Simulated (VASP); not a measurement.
Input of a VASP 6.6.1 run:

Contents of INCAR:

```
SYSTEM = Al72AgO108
PREC = Accurate
ENCUT = 520
EDIFF = 1E-6
ISMEAR = -1
SIGMA = 0.01
LREAL = Auto
LASPH = .TRUE.
NELM = 100
ALGO = Normal
ISIF = 2
LWAVE = .FALSE.
LCHARG = .FALSE.
GGA = PE
NBANDS = 534
NELECT = 874.0
LUSENCCL = .FALSE.
```

File KPOINTS:

```
regular mesh
0
G
  1 1 1
  0 0 0
```

The input POSCAR:

```
Al72AgO108
1.0
   -7.2118252900     12.4912478100      0.0000000000
  -14.4236505700      0.0000000000      0.0000000000
   -4.8078835200      2.7758328500      8.7484141900
Al O Ag
72 108 1
Direct
    0.1178161204      0.1168913184      0.4712692332
    0.0499130465      0.0483517055      0.2782053074
    0.2817082193      0.2843489559      0.2240841985
    0.2154831239      0.2157355600      0.0292738255
    0.1192027482      0.1160486097      0.9719409813
    0.0499789936      0.0483827398      0.7780217161
[... 173 lines left out ...]
    0.9168782500      0.8136455709      0.8750432867
    0.6474863326      0.3411524199     -0.0052804829
```

Potentials or basis: VASP PAW PBE potentials, release 64 (Al, O, Ag).

Run with:

```sh
$ cat potpaw_PBE.64/Al/POTCAR potpaw_PBE.64/O/POTCAR potpaw_PBE.64/Ag/POTCAR > POTCAR
$ mpirun -np 1 vasp_gam > vasp.out
```

Q: Estimate the largest force.

A: 0.021 eV/Å.

Caveat: the k points lie up to 0.72 Å⁻¹ apart; the cell carries a net charge on a neutralising background, which shifts energy and pressure.

Timing: the PBE single point behind this (181 atoms in its input) took 3.1 min of wall time on one NVIDIA H100 GPU, with one MPI rank of AMD EPYC 7R13 (Zen 3). The host and GPU were shared with other jobs.
